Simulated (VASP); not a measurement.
Wanted: the native input for a VASP 6.6.1 run.

```
Task                   : single point
Functional             : LDA
Potentials or basis    : VASP PAW LDA potentials, release 64 (Mn_sv, O)
Cutoff                 : 700 eV
k mesh                 : 7 × 7 × 7
Occupations            : gaussian, width 0.05 eV
Spin                   : collinear spin, ferromagnetic start
Starting moments       : [5.0, 5.0, 0.0, 0.0] μB
Hubbard terms          : Mn d U = 6.0 eV
Dipole correction      : no
Further INCAR settings : ALGO = Normal; EDIFF = 1e-06; NBANDS = 33
```

The structure of MnO lies in POSCAR:

```
MnO
1.0
    2.6723886600      0.0000000000      2.6723886600
    0.0000000000      2.6723886600      2.6723886600
    0.0000000000      0.0000000000      5.3447773200
Mn O
2 2
Direct
    0.0000000000      0.0000000000      0.0000000000
    0.0000000000      0.0000000000      0.5000000000
    0.5000000000      0.5000000000      0.7500000000
    0.5000000000      0.5000000000      0.2500000000
```

The input as run:

INCAR

```
SYSTEM = MnO
PREC = Accurate
ENCUT = 700
EDIFF = 1E-6
ISMEAR = 0
SIGMA = 0.05
LREAL = .False.
LASPH = .True.
NELM = 200
ALGO = Normal
ISIF = 2
LWAVE = .False.
LCHARG = .False.
ISPIN = 2
MAGMOM = 5 5 0 0
LORBIT = 11
LMAXMIX = 4
LDAU = .True.
LDAUTYPE = 2
LDAUL = 2 -1
LDAUU = 6 0
LDAUJ = 0 0
LDAUPRINT = 1
NBANDS = 33
GGA_COMPAT = .False.
```

KPOINTS

```
Automatic mesh
0
Gamma
  7 7 7
  0 0 0
```

Potentials or basis: VASP PAW LDA potentials, release 64 (Mn_sv, O).

Command:

```bash
$ cat potpaw_LDA.64/Mn_sv/POTCAR potpaw_LDA.64/O/POTCAR > POTCAR
$ mpirun -np 1 vasp_std > vasp.out
```

It gave:

* Pressure: 8.5 GPa
* Band gap on the k mesh: 1.02 eV
* Net moment: 10.00 μB per cell
* Site moments: Mn +4.54; O +0.18 μB
* Valence electrons inside the program's atomic spheres: Mn 12.95; O 4.99

Caveat: the cell stands under pressure; an odd mesh through Γ misses points on the zone boundary, where band edges can lie; the run started ferromagnetic, and an antiferromagnetic order may lie lower in energy.

Run time: 3 min on 1 thread of AMD EPYC 7R43 64-Core Processor (Zen 3), with other jobs on the host, peak memory 0.2 GiB.
